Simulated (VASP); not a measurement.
Here is a VASP 6.6.1 calculation.

Contents of INCAR:

```
SYSTEM = Te2MoAs2
PREC = Accurate
ENCUT = 400
EDIFF = 1E-6
ISMEAR = 0
SIGMA = 0.04
LREAL = .FALSE.
LASPH = .TRUE.
NELM = 120
ALGO = Normal
ISIF = 2
LWAVE = .FALSE.
LCHARG = .FALSE.
LDIPOL = .TRUE.
IDIPOL = 3
DIPOL = 0.5 0.5 0.499
GGA = PS
IVDW = 13
NBANDS = 26
GGA_COMPAT = .FALSE.
NELMDL = -8
```

KPOINTS

```
Automatic mesh
0
G
  12 12 1
  0 0 0
```

POSCAR

```
Te2MoAs2
1.0
    3.5256610181      0.0000000000      0.0000000000
   -1.7628305090      3.0533120068      0.0000000000
    0.0000000000      0.0000000000     23.2200000000
Te Mo As
2 1 2
Direct
    0.6666666667      0.3333333333      0.3284912223
    0.6666666667      0.3333333333      0.4824680594
    0.3333333333      0.6666666667      0.4052886187
    0.3333333333      0.6666666667      0.6100677671
    0.6666666667      0.3333333333      0.6702390268
```

Potentials or basis: VASP PAW PBE potentials, release 64 (Te, Mo_sv, As).

The run is started by

```sh
$ cat potpaw_PBE.64/Te/POTCAR potpaw_PBE.64/Mo_sv/POTCAR potpaw_PBE.64/As/POTCAR > POTCAR
$ mpirun -np 1 vasp_std > vasp.out
```

What does it give for the dispersion energy per atom?

-0.236 eV.

Predict the band gap on the k mesh.

0.73 eV (least direct gap 1.17 eV).

Forces on the atoms (eV/Å):
```
Te   0.000  0.000 -0.032
Te   0.000  0.000  0.029
Mo   0.000  0.000  0.000
As   0.000  0.000 -0.111
As   0.000  0.000  0.113
```

Caveat: the PAW data sets were made with another functional, which shifts forces and pressure a little; spin-orbit coupling is left out, which moves the levels of the heavy elements.

Cost: the PBEsol+D4 single point behind this (5 atoms in its input) took 3.6 min on one MPI rank of Intel Xeon (Emerald Rapids). The host was shared with other jobs, which can slow a run.
